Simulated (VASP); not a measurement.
Wanted: the native input for a VASP 6.6.1 run.

- Task: single point
- Functional: PBE
- Potentials or basis: VASP PAW PBE potentials, release 64 (Mg, S)
- Cutoff: 600 eV
- k mesh: 8 × 8 × 8
- Occupations: gaussian, width 0.02 eV
- Spin: no spin polarisation
- Dipole correction: no
- Further INCAR settings: ALGO = Normal; EDIFF = 1e-06; NBANDS = 11

The structure of MgS lies in POSCAR:

```
MgS
1.0
    0.0520330000      2.6995240730      2.6995240730
    2.7515570730      0.0000000000      2.7515570730
    2.7515570730      2.7515570730      0.0000000000
Mg S
1 1
Direct
    0.0000000000      0.0000000000      0.0000000000
    0.5000000000      0.5000000000      0.5000000000
```

This cell differs from its parent crystal: strained.

One way to write it, as run:

INCAR

```
PREC = Accurate ; ENCUT = 600
EDIFF = 1E-6 ; ISMEAR = 0
SIGMA = 0.02 ; LREAL = False
LASPH = True ; NELM = 120
ALGO = Normal ; ISIF = 2
LWAVE = False ; LCHARG = False
GGA = PE ; NBANDS = 11
GGA_COMPAT = False
```

KPOINTS

```
regular mesh
0
Gamma
  8 8 8
```

Potentials or basis: VASP PAW PBE potentials, release 64 (Mg, S).

The run is started by

```console
$ cat potpaw_PBE.64/Mg/POTCAR potpaw_PBE.64/S/POTCAR > POTCAR
$ mpirun -np 1 vasp_std > vasp.out
```

Results of the run:

The pressure is -7.3 GPa and the band gap on the k mesh is 2.31 eV (least direct gap 2.55 eV).

Caveat: the cell differs from its parent crystal (strained); the cell stands under tension.

Wall time 56 s on 1 thread of AMD EPYC 7571, on a shared host, peak memory 0.16 GiB.
